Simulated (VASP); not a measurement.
Input of a VASP 6.6.1 run:

INCAR

```
SYSTEM = PbO2
  PREC = Accurate
  ENCUT = 520
  EDIFF = 1E-6
  ISMEAR = -1
  SIGMA = 0.02
  LREAL = .FALSE.
  LASPH = .TRUE.
  NELM = 100
  ALGO = Normal
  ISIF = 2
  LWAVE = .FALSE.
  LCHARG = .FALSE.
  GGA = CA
  NBANDS = 35
```

Contents of KPOINTS:

```
Automatic mesh
0
G
  8 8 8
  0 0 0
```

POSCAR

```
PbO2
1.0
   -2.1141963130      2.1141963130      5.3707170953
    2.1141963130     -2.1141963130      5.3707170953
    2.1141963130      2.1141963130     -5.3707170953
Pb O
2 4
Direct
    0.7500000000      0.2500000000      0.5000000000
    0.0000000000      0.0000000000      0.0000000000
    0.5479048298      0.0479048298      0.5000000000
    0.7979048298      0.7979048298      0.0000000000
    0.2020951702      0.2020951702      0.0000000000
    0.9520951702      0.4520951702      0.5000000000
```

Potentials or basis: VASP PAW LDA potentials, release 64 (Pb_d, O).

Command:

```bash
$ cat potpaw_LDA.64/Pb_d/POTCAR potpaw_LDA.64/O/POTCAR > POTCAR
$ mpirun -np 1 vasp_std > vasp.out
```

Q: What does it give for the pressure?

A: -2.5 GPa.

Q: What does it give for the largest force?

A: 0.095 eV/Å.

Q: Estimate the band gap on the k mesh.

A: Zero (bands 26 and 27 overlap by 0.12 eV).

Forces on the atoms (eV/Å):
```
Pb   0.000  0.000  0.000
Pb   0.000  0.000  0.000
O    0.000  0.000  0.095
O    0.000  0.000  0.095
O    0.000  0.000 -0.095
O    0.000  0.000 -0.095
```

Caveat: semilocal functionals underestimate gaps, and a narrow one can read as zero; spin-orbit coupling is left out, which moves the levels of the heavy elements.

The LDA single point behind this (6 atoms in its input) took 5.1 min on one MPI rank of virtual AMD Turin. The host was shared, so the time is rough.
